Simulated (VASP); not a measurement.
# MnSb (P6_3/mmc) in VASP: settings compared

The runs below take MnSb through single point, with LDA, PBE.

Program: VASP 6.6.1. These are calculated values, not measurements. Logs are shortened: lines on timing, memory, paths and dates and some standing lists are left out, and cuts for length are marked.

## 1. The cell of the first run

Symmetry: P6_3/mmc, No. 194, hexagonal system. Conventional cell: a = 4.094 Å, b = 4.094 Å, c = 5.702 Å, α = 90.00°, β = 90.00°, γ = 120.00°. Within 3.8 Å of Sb (site symmetry -6m2) lie 6 Mn at 2.76 Å and 6 Sb at 3.70 Å. Mn (site symmetry -3m) has 6 Sb at 2.76 Å and 2 Mn at 2.85 Å within 3.6 Å.

## 2. Single point, LDA, collinear spin, ferromagnetic start

INCAR reads:

```
PREC     = Accurate       # precision mode
ENCUT    = 680            # plane-wave cutoff, eV
EDIFF    = 1E-6           # SCF threshold, eV
ISMEAR   = -1             # smearing method
SIGMA    = 0.05           # smearing width, eV
LREAL    = False          # projectors in reciprocal space
LASPH    = True           # aspherical terms in the spheres
NELM     = 200            # most SCF steps
ALGO     = Normal         # electronic algorithm
ISIF     = 2              # what is computed and relaxed
LWAVE    = False          # write WAVECAR
LCHARG   = False          # write CHGCAR
ISPIN    = 2              # spin polarisation
MAGMOM   = 0 0 4 4        # initial moments
LORBIT   = 11             # projections on sites
LMAXMIX  = 4              # l up to which the mixer works
NBANDS   = 42             # bands
GGA_COMPAT= False
```

KPOINTS reads:

```
Automatic mesh
0
Gamma
  7 7 5
```

POSCAR reads:

```
MnSb
1.0
    4.0939120434      0.0000000000      0.0000000000
   -2.0469560217      3.5454318304      0.0000000000
    0.0000000000      0.0000000000      5.7018823159
Sb Mn
2 2
Direct
    0.6666666667      0.3333333333      0.7500000000
    0.3333333333      0.6666666667      0.2500000000
    0.0000000000      0.0000000000      0.5000000000
    0.0000000000      0.0000000000      0.0000000000
```

Potentials or basis: VASP PAW LDA potentials, release 64 (Sb_d_GW, Mn_sv).

The run is started by

```console
> cat potpaw_LDA.64/Sb_d_GW/POTCAR potpaw_LDA.64/Mn_sv/POTCAR > POTCAR
> mpirun -np 1 vasp_std > vasp.out
```

OUTCAR:

```text
PREC = Accurate
   ENCUT = 680
   EDIFF = 1E-6
   ISMEAR = -1
   LREAL = False
   LASPH = True
   NELM = 200
   ISIF = 2
   ISPIN = 2
   LORBIT = 11

 ion  position               nearest neighbor table
   1  0.667  0.333  0.750-   3 2.76   4 2.76   3 2.76   4 2.76   3 2.76   4 2.76
   2  0.333  0.667  0.250-   3 2.76   4 2.76   3 2.76   4 2.76   3 2.76   4 2.76
   3  0.000  0.000  0.500-   1 2.76   2 2.76   2 2.76   1 2.76   1 2.76   2 2.76
   4  0.000  0.000  0.000-   1 2.76   2 2.76   2 2.76   1 2.76   1 2.76   2 2.76

  LATTYP: Found a hexagonal cell.
 ALAT       =     4.0939120434
 C/A-ratio  =     1.3927710843

  Lattice vectors:

 A1 = (   4.0939120434,   0.0000000000,   0.0000000000)
 A2 = (  -2.0469560217,   3.5454318304,   0.0000000000)
 A3 = (   0.0000000000,   0.0000000000,   5.7018823159)

Analysis of symmetry for initial positions (statically):
=====================================================================
 Subroutine PRICEL returns:
 Original cell was already a primitive cell.

 Routine SETGRP: Setting up the symmetry group for a
 hexagonal supercell.

 Subroutine GETGRP returns: Found 24 space group operations
 (whereof 12 operations were pure point group operations)
 out of a pool of 24 trial point group operations.

The static configuration has the point symmetry D_3d.
 The point group associated with its full space group is D_6h.

Analysis of symmetry for dynamics (positions and initial velocities):
=====================================================================
 Subroutine PRICEL returns:
 Original cell was already a primitive cell.

 Routine SETGRP: Setting up the symmetry group for a
 hexagonal supercell.

 Subroutine GETGRP returns: Found 24 space group operations
 (whereof 12 operations were pure point group operations)
 out of a pool of 24 trial point group operations.

The dynamic configuration has the point symmetry D_3d.
 The point group associated with its full space group is D_6h.

Analysis of structural, dynamic, and magnetic symmetry:
=====================================================================
 Subroutine PRICEL returns:
 Original cell was already a primitive cell.

 Routine SETGRP: Setting up the symmetry group for a
 hexagonal supercell.

 Subroutine GETGRP returns: Found 24 space group operations
 (whereof 12 operations were pure point group operations)
[... 132 lines left out ...]
   LHFCALC =     F    Hartree Fock is set to
   AEXX    =    0.0000 exact exchange contribution
   IVDW    =     0    specifies the selected vdW correction
   LEPSILON=     F    determine dielectric tensor
   LRPA    =     F    only Hartree local field effects (RPA)
 spin polarized calculation
  energy-cutoff  :      680.00
  volume of cell :       82.76
 maximum number of plane-waves:      3349
 NGX is ok and might be reduce to    36

 number of electron      60.0000049 magnetization       6.1106506

 Free energy of the ion-electron system (eV)
  ---------------------------------------------------
  ext. energy  EPLUGINS =         0.00000000
  ---------------------------------------------------
  free energy    TOTEN  =       -29.06916072 eV

  energy without entropy =      -29.04418163  energy(sigma->0) =      -29.05667117

 E-fermi :   7.3010     XC(G=0): -11.3916

 val. band max:        7.2996787982   @ k =   0.1429   0.0000   0.0000
 cond. band min:       7.3086999974   @ k =   0.1429   0.0000   0.2000
 fundamental gap:      0.0090211992
 Fermi energy:         7.3009861202

 spin component 1

 k-point     1 :       0.0000    0.0000    0.0000
  band No.  band energies     occupation
      1     -72.4650      1.00000
      2     -72.4561      1.00000
      3     -41.7909      1.00000
      4     -41.7909      1.00000
      5     -41.7814      1.00000
      6     -41.7814      1.00000
[... 1069 lines left out ...]
     41      15.1798      0.00000
     42      15.5206      0.00000
 Fermi energy:         7.3009861202

 spin component 2

 k-point     1 :       0.0000    0.0000    0.0000
  band No.  band energies     occupation
      1     -69.4055      1.00000
      2     -69.3954      1.00000
      3     -38.7756      1.00000
      4     -38.7756      1.00000
      5     -38.7643      1.00000
      6     -38.7643      1.00000
[... 1069 lines left out ...]
     41      15.5397      0.00000
     42      15.9044      0.00000

------------------------ aborting loop because EDIFF is reached ----------------------------------------

  FORCE on cell =-STRESS in cart. coord.  units (eV):
  Direction    XX          YY          ZZ          XY          YZ          ZX
  --------------------------------------------------------------------------------------
  -------------------------------------------------------------------------------------
  Total       -5.0208273     -5.0208273     -5.6940821      0.0000000      0.0000000      0.0000000
  in kB      -97.1985916    -97.1985916   -110.2321838      0.0000000      0.0000000      0.0000000
  external PRESSURE =    -101.5431223 kB  Pullay stress =       0.0000000 kB

 VOLUME and BASIS-vectors are now :
 -----------------------------------------------------------------------------
  energy-cutoff  :      680.00
  volume of cell :       82.76
      direct lattice vectors                 reciprocal lattice vectors
     4.093912043  0.000000000  0.000000000     0.244265140  0.141026545  0.000000000
    -2.046956022  3.545431830  0.000000000     0.000000000  0.282053089  0.000000000
     0.000000000  0.000000000  5.701882316     0.000000000  0.000000000  0.175380680

 POSITION                                       TOTAL-FORCE (eV/Angst)
 -----------------------------------------------------------------------------------
      2.04696      1.18181      4.27641         0.000000     -0.000000      0.000000
     -0.00000      2.36362      1.42547        -0.000000      0.000000      0.000000
      0.00000      0.00000      2.85094         0.000000      0.000000      0.000000
      0.00000      0.00000      0.00000        -0.000000      0.000000      0.000000
 -----------------------------------------------------------------------------------
    total drift:                               -0.000001      0.000000     -0.000000

  FREE ENERGIE OF THE ION-ELECTRON SYSTEM (eV)
  ---------------------------------------------------
  free  energy   TOTEN  =       -29.0691607151 eV

  energy  without entropy=      -29.0441816258  energy(sigma->0) =      -29.05667117

 total charge

# of ion       s       p       d       f       tot
--------------------------------------------------
    1        1.248   1.506  10.020   0.015  12.789
    2        1.248   1.506  10.020   0.015  12.789
    3        2.165   6.021   4.738   0.000  12.924
    4        2.165   6.021   4.738   0.000  12.924
--------------------------------------------------
tot          6.826  15.054  29.515   0.031  51.427

 magnetization (x)

# of ion       s       p       d       f       tot
--------------------------------------------------
    1        0.008  -0.132   0.013   0.006  -0.106
    2        0.008  -0.132   0.013   0.006  -0.106
    3        0.019   0.011   2.883   0.000   2.913
    4        0.019   0.011   2.883   0.000   2.913
--------------------------------------------------
tot          0.055  -0.244   5.792   0.011   5.615
```

Run time: 3.6 min. Hardware: 1 thread of Intel Xeon Platinum 8488C (Sapphire Rapids), shared host; peak memory 0.34 GiB.

Results:

```
Free energy                                           : -29.0692 eV
Pressure                                              : -10.2 GPa
Net moment                                            : 6.11 μB per cell
Site moments                                          : Sb -0.11; Mn +2.91 μB
Valence electrons inside the program's atomic spheres : Sb 12.79; Mn 12.92
```

Levels at points of the mesh, in eV from the Fermi level:
Spin up:
```tsv
k point	band 30	band 31	band 32	band 33	band 34	band 35	band 36	band 37
(0.00, 0.00, 0.00)	-1.46	-0.06	0.56	0.56	2.54	2.54	2.68	3.15
```
Spin down:
| k point | band 25 | band 26 | band 27 | band 28 | band 29 | band 30 |
| --- | --- | --- | --- | --- | --- | --- |
| (0.00, 0.00, 0.00) | -0.30 | -0.30 | 0.09 | 0.09 | 0.71 | 0.71 |

Caveat: the cell stands under tension; spin-orbit coupling is left out, which moves the levels of the heavy elements; the run started ferromagnetic, and an antiferromagnetic order may lie lower in energy.

## 3. Single point, PBE, collinear spin, ferromagnetic start

This run uses another cell than the first one, of 21.55 Å³/atom.

INCAR reads:

```
SYSTEM = MnSb
ALGO = Normal
EDIFF = 1E-6
ENCUT = 680
GGA = PE
GGA_COMPAT = .False.
ISIF = 2
ISMEAR = -1
ISPIN = 2
LASPH = .True.
LCHARG = .False.
LMAXMIX = 4
LORBIT = 11
LREAL = .False.
LWAVE = .False.
MAGMOM = 0 0 5 5
NBANDS = 42
NELM = 200
NUPDOWN = 10.0
PREC = Accurate
SIGMA = 0.05
```

KPOINTS reads:

```
k-points
0
Gamma
  6 6 4
  0 0 0
```

POSCAR reads:

```
MnSb
1.0
    4.1500000000      0.0000000000      0.0000000000
   -2.0750000000      3.5940054257      0.0000000000
    0.0000000000      0.0000000000      5.7800000000
Sb Mn
2 2
Direct
    0.6666666667      0.3333333333      0.7500000000
    0.3333333333      0.6666666667      0.2500000000
    0.0000000000      0.0000000000      0.5000000000
    0.0000000000      0.0000000000      0.0000000000
```

Potentials or basis: VASP PAW PBE potentials, release 64 (Sb_d_GW, Mn_sv).

The run is started by

```console
> cat potpaw_PBE.64/Sb_d_GW/POTCAR potpaw_PBE.64/Mn_sv/POTCAR > POTCAR
> mpirun -np 1 vasp_std > vasp.out
```

Wall time 6.5 min (1 thread of Intel Xeon Platinum 8259CL at 2.50GHz (Skylake/Cascade Lake), shared host); peak memory 0.39 GiB.

Results (log left out):

```yaml
Free_energy: -24.2082 eV
Pressure: 10.3 GPa
Net_moment: 10.00 μB per cell
Site_moments: Sb +0.26; Mn +3.93 μB
Valence_electrons_inside_the_program's_atomic_spheres: Sb 12.84; Mn 12.83
```

Stress tensor (GPa, compression positive):
```
10.70  0.00  0.00
 0.00 10.70  0.00
 0.00  0.00  9.48
```

Caveat: the cell stands under pressure; spin-orbit coupling is left out, which moves the levels of the heavy elements; the total moment is fixed, so each spin has its own Fermi level and the state may be an excited one; the run started ferromagnetic, and an antiferromagnetic order may lie lower in energy.

## 4. Single point, PBE, collinear spin, ferromagnetic start

This run uses another cell than the first one, of 21.55 Å³/atom.

INCAR reads:

```
SYSTEM = MnSb
PREC = Accurate
ENCUT = 520
EDIFF = 1E-6
ISMEAR = 0
SIGMA = 0.013000000000000001
LREAL = .False.
LASPH = .True.
NELM = 150
ALGO = Normal
ISIF = 2
LWAVE = .False.
LCHARG = .True.
ISPIN = 2
MAGMOM = 0 0 4 4
LORBIT = 11
LMAXMIX = 4
GGA = PE
LELF = .True.
LVHAR = .True.
NBANDS = 30
```

KPOINTS reads:

```
Automatic mesh
0
Gamma
  7 7 5
  0 0 0
```

POSCAR is that of step 3.

Potentials or basis: VASP PAW PBE potentials, release 64 (Sb, Mn_pv).

The run is started by

```console
> cat potpaw_PBE.64/Sb/POTCAR potpaw_PBE.64/Mn_pv/POTCAR > POTCAR
> mpirun -np 1 vasp_std > vasp.out
```

Wall time 62 s (1 thread of Intel Xeon 6975P-C (Granite Rapids), shared host); peak memory 0.3 GiB.

It converged, with:

```
Free energy                                           : -26.3106 eV
Pressure                                              : -3.4 GPa
Net moment                                            : 6.69 μB per cell
Site moments                                          : Sb -0.13; Mn +3.39 μB
Valence electrons inside the program's atomic spheres : Sb 2.44; Mn 11.51
```

Stress tensor (GPa, compression positive):
```
-3.03  0.00  0.00
 0.00 -3.03  0.00
 0.00  0.00 -4.25
```

Levels at points of the mesh, in eV from the Fermi level:
Spin up:
```tsv
k point	band 19	band 20	band 21	band 22	band 23	band 24
(0.00, 0.00, 0.00)	-0.50	0.52	0.52	2.29	2.29	2.65
```
Spin down:
```
           k point  band 11  band 12  band 13  band 14  band 15  band 16  band 17  band 18  band 19  band 20
(0.00, 0.00, 0.00)    -2.41    -0.87     0.04     0.04     0.33     0.33     0.58     0.58     1.47     1.47
```

Caveat: the cell stands under tension; spin-orbit coupling is left out, which moves the levels of the heavy elements; the run started ferromagnetic, and an antiferromagnetic order may lie lower in energy.

## 5. Single point, PBE, collinear spin, ferromagnetic start

This run uses another cell than the first one, of 21.55 Å³/atom.

INCAR reads:

```
  PREC = Accurate
  ENCUT = 520
  EDIFF = 1E-7
  ISMEAR = 0
  SIGMA = 0.014
  LREAL = False
  LASPH = True
  NELM = 150
  ALGO = Normal
  ISIF = 2
  LWAVE = False
  LCHARG = False
  ISPIN = 2
  MAGMOM = 0 0 4 4
  LORBIT = 11
  LMAXMIX = 4
  GGA = PE
  NBANDS = 30
```

KPOINTS reads:

```
regular mesh
0
Gamma
  7 7 5
```

POSCAR is that of step 4.

The run is started by

```console
> cat potpaw_PBE.64/Sb/POTCAR potpaw_PBE.64/Mn_pv/POTCAR > POTCAR
> mpirun -np 1 vasp_std > vasp.out
```

Wall time 69 s (1 thread of Intel Xeon 6975P-C (Granite Rapids), shared host); peak memory 0.29 GiB.

It converged, with:

```yaml
Free_energy: -26.3107 eV
Pressure: -3.4 GPa
Net_moment: 6.69 μB per cell
Site_moments: Sb -0.13; Mn +3.39 μB
Valence_electrons_inside_the_program's_atomic_spheres: Sb 2.44; Mn 11.51
```

Stress tensor (GPa, compression positive):
```
-2.96  0.00  0.00
 0.00 -2.96  0.00
 0.00  0.00 -4.19
```

Levels at points of the mesh, in eV from the Fermi level:
Spin up:
```csv
k point,band 17,band 18,band 19,band 20,band 21,band 22,band 23,band 24,band 25,band 26
"(0.00, 0.00, 0.00)",-1.85,-1.85,-0.50,0.52,0.52,2.29,2.29,2.65,3.04,4.32
```
Spin down:
| k point | band 11 | band 12 | band 13 | band 14 | band 15 | band 16 | band 17 | band 18 | band 19 | band 20 |
| --- | --- | --- | --- | --- | --- | --- | --- | --- | --- | --- |
| (0.00, 0.00, 0.00) | -2.41 | -0.87 | 0.04 | 0.04 | 0.33 | 0.33 | 0.58 | 0.58 | 1.47 | 1.47 |

Caveat: the cell stands under tension; spin-orbit coupling is left out, which moves the levels of the heavy elements; the run started ferromagnetic, and an antiferromagnetic order may lie lower in energy.

## 6. Single point, PBE, collinear spin, ferromagnetic start

This run uses another cell than the first one, of 21.55 Å³/atom.

INCAR reads:

```
SYSTEM = MnSb
ALGO     = Normal         ! electronic algorithm
EDIFF    = 1E-6           ! SCF threshold, eV
ENCUT    = 520            ! plane-wave cutoff, eV
GGA      = PE             ! functional
ISIF     = 2              ! what is computed and relaxed
ISMEAR   = 0              ! smearing method
ISPIN    = 2              ! spin polarisation
LASPH    = .TRUE.         ! aspherical terms in the spheres
LCHARG   = .FALSE.        ! write CHGCAR
LMAXMIX  = 4              ! l up to which the mixer works
LORBIT   = 11             ! projections on sites
LREAL    = .FALSE.        ! projectors in reciprocal space
LWAVE    = .FALSE.        ! write WAVECAR
MAGMOM   = 0 0 4 4        ! initial moments
NBANDS   = 30             ! bands
NELM     = 150            ! most SCF steps
PREC     = Accurate       ! precision mode
SIGMA    = 0.015          ! smearing width, eV
```

KPOINTS reads:

```
k-points
0
G
  7 7 5
  0 0 0
```

POSCAR is that of step 5.

Potentials or basis: VASP PAW PBE potentials, release 64 (Sb, Mn_pv).

The run is started by

```console
> cat potpaw_PBE.64/Sb/POTCAR potpaw_PBE.64/Mn_pv/POTCAR > POTCAR
> mpirun -np 1 vasp_std > vasp.out
```

It took 54 s on 1 thread of Intel Xeon 6975P-C (Granite Rapids), shared host; peak memory 0.3 GiB.

Results (log left out):

```yaml
Free_energy: -26.3107 eV
Pressure: -3.4 GPa
Net_moment: 6.68 μB per cell
Site_moments: Sb -0.13; Mn +3.39 μB
Valence_electrons_inside_the_program's_atomic_spheres: Sb 2.44; Mn 11.51
```

Stress tensor (GPa, compression positive):
```
-3.04  0.00  0.00
 0.00 -3.04  0.00
 0.00  0.00 -4.26
```

Levels at points of the mesh, in eV from the Fermi level:
Spin up:
```
           k point  band 17  band 18  band 19  band 20  band 21  band 22  band 23  band 24  band 25  band 26
(0.00, 0.00, 0.00)    -1.85    -1.85    -0.50     0.52     0.52     2.29     2.29     2.65     3.04     4.32
```
Spin down:
| k point | band 12 | band 13 | band 14 | band 15 | band 16 | band 17 | band 18 | band 19 |
| --- | --- | --- | --- | --- | --- | --- | --- | --- |
| (0.00, 0.00, 0.00) | -0.87 | 0.04 | 0.04 | 0.33 | 0.33 | 0.58 | 0.58 | 1.47 |

Caveat: the cell stands under tension; spin-orbit coupling is left out, which moves the levels of the heavy elements; the run started ferromagnetic, and an antiferromagnetic order may lie lower in energy.

## 7. Summary

```csv
level,potentials or basis,fixed moment (μB),cell,k mesh,cutoff (eV),smearing,gap on the mesh (eV),pressure (GPa),moment (μB)
LDA,"VASP PAW LDA potentials, release 64 (Sb_d_GW, Mn_sv)",-,"a = 4.094, b = 4.094, c = 5.702 Å, angles 90.0, 90.0, 120.0°, 4 atoms",7 × 7 × 5,680,fermi-dirac 0.05 eV,none,-10.2,6.11
PBE,"VASP PAW PBE potentials, release 64 (Sb_d_GW, Mn_sv)",10.0,"a = 4.150, b = 4.150, c = 5.780 Å, angles 90.0, 90.0, 120.0°, 4 atoms",6 × 6 × 4,680,fermi-dirac 0.05 eV,-,10.3,10.00
PBE,"VASP PAW PBE potentials, release 64 (Sb, Mn_pv)",-,"a = 4.150, b = 4.150, c = 5.780 Å, angles 90.0, 90.0, 120.0°, 4 atoms",7 × 7 × 5,520,gaussian 0.013 eV,none,-3.4,6.69
PBE,"VASP PAW PBE potentials, release 64 (Sb, Mn_pv)",-,"a = 4.150, b = 4.150, c = 5.780 Å, angles 90.0, 90.0, 120.0°, 4 atoms",7 × 7 × 5,520,gaussian 0.014 eV,none,-3.4,6.69
PBE,"VASP PAW PBE potentials, release 64 (Sb, Mn_pv)",-,"a = 4.150, b = 4.150, c = 5.780 Å, angles 90.0, 90.0, 120.0°, 4 atoms",7 × 7 × 5,520,gaussian 0.015 eV,none,-3.4,6.68
```

Alike in all rows: task single point; spin collinear, ferromagnetic start.

Caveats: spin-orbit coupling is left out, which moves the levels of the heavy elements; the run started ferromagnetic, and an antiferromagnetic order may lie lower in energy; the cell stands under tension (at least some runs); the cell stands under pressure (at least some runs); the total moment is fixed, so each spin has its own Fermi level and the state may be an excited one (at least some runs).

Total energies depend on the potentials used, so only differences within one code and one set of settings carry meaning.
